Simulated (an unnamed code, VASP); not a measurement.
Two plane-wave programs on TiTe

File INCAR:

```
ALGO     = Normal         # electronic algorithm
EDIFF    = 1E-6           # SCF threshold, eV
ENCUT    = 500            # plane-wave cutoff, eV
GGA      = PE             # functional
GGA_COMPAT= F            
ISIF     = 2              # what is computed and relaxed
ISMEAR   = -1             # smearing method
LASPH    = T              # aspherical terms in the spheres
LCHARG   = F              # write CHGCAR
LREAL    = F              # projectors in reciprocal space
LWAVE    = F              # write WAVECAR
NBANDS   = 16             # bands
NELM     = 120            # most SCF steps
PREC     = Accurate       # precision mode
SIGMA    = 0.05           # smearing width, eV
```

The input KPOINTS:

```
k-points
0
Gamma
  7 7 7
```

Contents of POSCAR:

```
TiTe
1.0
    3.6788761407      0.0000000000      0.0000000000
    0.0000000000      3.6788761407      0.0000000000
    0.0000000000      0.0000000000      3.6788761407
Ti Te
1 1
Direct
    0.0000000000      0.0000000000      0.0000000000
    0.5000000000      0.5000000000      0.5000000000
```

Contents of input.yaml:

```yaml
crystal:
  lattice:
    - [3.6788761407, 0.0, 0.0]
    - [0.0, 3.6788761407, 0.0]
    - [0.0, 0.0, 3.6788761407]
  atoms:
    - { symbol: Ti, position: [0.0, 0.0, 0.0] }
    - { symbol: Te, position: [0.5, 0.5, 0.5] }
hamiltonian:
  xc: pbe
  pseudopotentials: { kind: paw }
kpoints:
  mp_grid: { grid: [7, 7, 7] }
scf:
  occupations: { method: fermi_dirac, width: 0.05 }
output:
  forces: true
  stress: true
  eigenvalues: true
```

Alike in both runs: task single point; functional PBE; k mesh 7 × 7 × 7; occupations fermi-dirac, width 0.05 eV; no spin polarisation.

|  | VASP | unnamed code |
| --- | --- | --- |
| version | VASP 6.6.1 | unnamed code |
| potentials or method | VASP PAW PBE potentials, release 64 (Ti_sv, Te) | unnamed-code PAW |
| plane-wave cutoff (eV) | 500 | 420 |
| valence electrons in the cell | 18 | 28 |

|  | VASP | unnamed code | unnamed code less VASP |
| --- | --- | --- | --- |
| gap on the k mesh at the Fermi level (eV) | none | none | - |
| pressure (GPa) | -12.4 | -12.4 | -0.02 |

A gap of «none» marks a metal or a gap that the smearing closes. VASP's potentials hold 18 valence electrons a cell and the unnamed code's 28, so a difference there can come from the potentials and not from the codes.

Spin-orbit coupling is off throughout.

How long it took:

- unnamed code: 0.75 s of wall time on 2 threads of an Arm Neoverse V1, started by `dft run input.yaml --threads 2 --pin off --max-ram 5632MiB --backend cpu --events-out ev --progress --plain --runs-dir out`.

Each run was timed once on a shared host, so it is rough. A run may also have computed things that aren't shown. The unnamed code was a development build.
